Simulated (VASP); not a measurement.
Crystal: TiO2.

```
CELL_PARAMETERS angstrom
2.70603 -2.70666 0.00000
2.70603 2.70666 0.00000
-2.63353 0.00000 4.79664
ATOMIC_POSITIONS crystal
Ti 0.86589 0.13411 0.75000
Ti 0.13411 0.86589 0.25000
O 0.08876 0.33122 0.16715
O 0.91124 0.66878 0.83285
O 0.66878 0.91124 0.33285
O 0.33122 0.08876 0.66715
```

Base run:

```yaml
Program: VASP 6.6.1
Functional: r2SCAN
Potentials_or_basis: VASP PAW PBE potentials, release 64 (Ti_sv, O)
Cutoff: 660 eV
k_mesh: 8 × 8 × 6
Occupations: gaussian, width 0.01 eV
Spin: no spin polarisation
```

Its results: band gap on the k mesh 2.46 eV (least direct gap 2.82 eV); pressure -5.5 GPa; largest force 0.198 eV/Å.

Problem. The run is repeated on the same cell with these changes: functional from r2SCAN to PBEsol; cutoff from 660 eV to 600 eV; occupations from gaussian, width 0.01 eV to fermi-dirac, width 0.02 eV. What comes out?

Solution. Band gap on the k mesh 2.01 eV (least direct gap 2.35 eV); pressure -7.1 GPa; largest force 0.216 eV/Å.

Caveats: the cell stands under tension; the PAW data sets were made with another functional, which shifts forces and pressure a little.

A k mesh can miss the band edges.

Wall-clock times with 6 atoms in the input: PBEsol single point, 4.7 min; r2SCAN single point, 17 min. They ran on one MPI rank of virtual AMD Turin. Launch command: `mpirun -np 1 vasp_std > vasp.out`. The times give a sense of scale, and aren't a controlled comparison. The hosts were shared, so the times are rough.
